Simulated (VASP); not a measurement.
# Si48H17F: single point with LDA

System: Si48H17F, a slab with vacuum.

```
Si H F
1.0
     7.68059    7.68059    0.00000
    -7.68059    7.68059    0.00000
     0.00000    0.00000   23.42765
Si H F
48 17 1
Direct
  0.70015 0.29737 0.40733
  0.82089 0.68025 0.41024
  0.06046 0.94412 0.40887
  0.30636 0.19213 0.43084
  0.96765 0.53632 0.44082
  0.21310 0.78835 0.42358
  0.46204 0.03246 0.44494
  0.55257 0.44500 0.41612
  0.88068 0.39004 0.37688
  0.87723 0.87279 0.37442
  0.13625 0.12697 0.37544
  0.37522 0.36366 0.37710
  0.11449 0.62473 0.37719
  0.37653 0.88945 0.37842
  0.60546 0.11709 0.37882
  0.62814 0.62152 0.37506
  0.00138 0.25246 0.32257
  0.00537 0.74874 0.31276
  0.25102 0.99682 0.31413
  0.49954 0.24874 0.31501
  0.24862 0.49823 0.32390
  0.49854 0.75459 0.32315
  0.74432 0.00190 0.32235
  0.75154 0.49816 0.31312
  0.87348 0.12643 0.26452
  0.87690 0.62510 0.25734
  0.12541 0.87685 0.25683
  0.37489 0.12374 0.25785
  0.12650 0.37478 0.26276
  0.37446 0.62530 0.26503
  0.62526 0.87383 0.26260
  0.62235 0.37473 0.25836
  0.75038 0.24946 0.20298
  0.74929 0.75092 0.20225
  0.99687 0.00326 0.20287
  0.24932 0.25068 0.20233
  0.00269 0.49798 0.20209
  0.25190 0.74813 0.20278
  0.50149 0.99782 0.20217
  0.49721 0.50257 0.20314
  0.87500 0.37500 0.14551
  0.87500 0.87500 0.14551
  0.12500 0.12500 0.14551
  0.37500 0.37500 0.14551
  0.12500 0.62500 0.14551
  0.37500 0.87500 0.14551
  0.62500 0.12500 0.14551
  0.62500 0.62500 0.14551
  0.95163 0.29837 0.10671
  0.79837 0.45163 0.10671
  0.95163 0.79837 0.10671
  0.79837 0.95163 0.10671
  0.20163 0.04837 0.10671
  0.04837 0.20163 0.10671
  0.45163 0.29837 0.10671
  0.29837 0.45163 0.10671
  0.20163 0.54837 0.10671
  0.04837 0.70163 0.10671
  0.45163 0.79837 0.10671
  0.29837 0.95163 0.10671
  0.70163 0.04837 0.10671
  0.54837 0.20163 0.10671
  0.70163 0.54837 0.10671
  0.54837 0.70163 0.10671
  0.25740 0.23593 0.48739
  0.23858 0.75981 0.49084
```

| Quantity | Value |
| --- | --- |
| Program | VASP 6.6.1 |
| Task | single point |
| Functional | LDA |
| Potentials or basis | VASP PAW LDA potentials, release 64 (Si, H, F) |
| Cutoff | 520 eV |
| k mesh | 1 × 1 × 1 |
| Occupations | gaussian, width 0.03 eV |
| Spin | no spin polarisation |
| Dipole correction | no |
| Further INCAR settings | LREAL = Auto; ALGO = Normal; EDIFF = 1e-06; NBANDS = 147; NELMDL = -8 |

```json
{"Largest force": "0.376 eV/Å"}
```

Forces in eV/Å, atoms in the order of the input:
```
Si  -0.161 -0.020 -0.250
Si   0.201 -0.003 -0.270
Si   0.182  0.020 -0.248
Si   0.080  0.001 -0.164
Si  -0.158  0.009 -0.253
Si  -0.068  0.007  0.123
Si  -0.098 -0.012 -0.189
Si   0.126 -0.018 -0.264
Si  -0.125 -0.035  0.021
Si   0.141  0.003  0.002
Si   0.107 -0.052  0.009
Si   0.100  0.041  0.019
Si  -0.106 -0.002  0.066
Si  -0.073 -0.033  0.039
Si  -0.088  0.064  0.024
Si   0.129  0.011  0.011
Si   0.003  0.002  0.005
Si  -0.056  0.002  0.145
Si  -0.037 -0.075  0.093
Si   0.016  0.091  0.116
Si  -0.001 -0.001  0.001
Si  -0.002 -0.006  0.003
Si   0.005  0.003  0.006
Si  -0.002 -0.008  0.182
Si   0.002 -0.002 -0.008
Si  -0.004  0.004 -0.007
Si  -0.001  0.004  0.003
Si  -0.004 -0.008 -0.017
Si   0.002  0.002  0.002
Si   0.004  0.007 -0.016
Si  -0.002 -0.002  0.003
Si   0.001 -0.001  0.001
Si  -0.001 -0.001 -0.041
Si   0.004  0.001 -0.047
Si   0.006  0.001 -0.046
Si   0.004  0.004 -0.044
Si  -0.007  0.001 -0.043
Si  -0.012  0.002 -0.038
Si  -0.006 -0.002 -0.041
Si   0.007 -0.007 -0.043
Si   0.205 -0.018  0.207
Si  -0.254  0.026  0.177
Si  -0.271  0.003  0.180
Si  -0.230  0.019  0.198
Si   0.267  0.057  0.121
Si   0.285 -0.048  0.118
Si   0.213  0.003  0.196
Si  -0.215 -0.039  0.221
H   -0.122 -0.020 -0.020
H    0.111  0.006  0.036
H   -0.106  0.033  0.048
H    0.116 -0.007 -0.026
H   -0.109 -0.037  0.045
H    0.127  0.011 -0.031
H   -0.110  0.032  0.038
H    0.142 -0.022 -0.022
H   -0.147  0.027 -0.036
H    0.112  0.006  0.037
H   -0.144 -0.017 -0.045
H    0.113 -0.009  0.037
H   -0.117  0.008 -0.031
H    0.111 -0.002  0.035
H   -0.108 -0.027  0.043
H    0.130  0.021 -0.012
H   -0.002 -0.001 -0.002
F   -0.107  0.003 -0.360
```

Levels at points of the mesh, in eV from the Fermi level:
```
           k point  band 104  band 105  band 106  band 107  band 108  band 109  band 110  band 111  band 112  band 113
(0.00, 0.00, 0.00)     -0.80     -0.70     -0.55     -0.28     -0.18      0.27      0.44      0.80      0.87      0.95
```

Run time: 22 min on 1 thread of Oxide Virtual Turin-like Processor, with other jobs on the host, peak memory 1.4 GiB.

Caveat: the k points lie up to 0.58 Å⁻¹ apart; there is no dipole correction, which matters where the two faces differ.
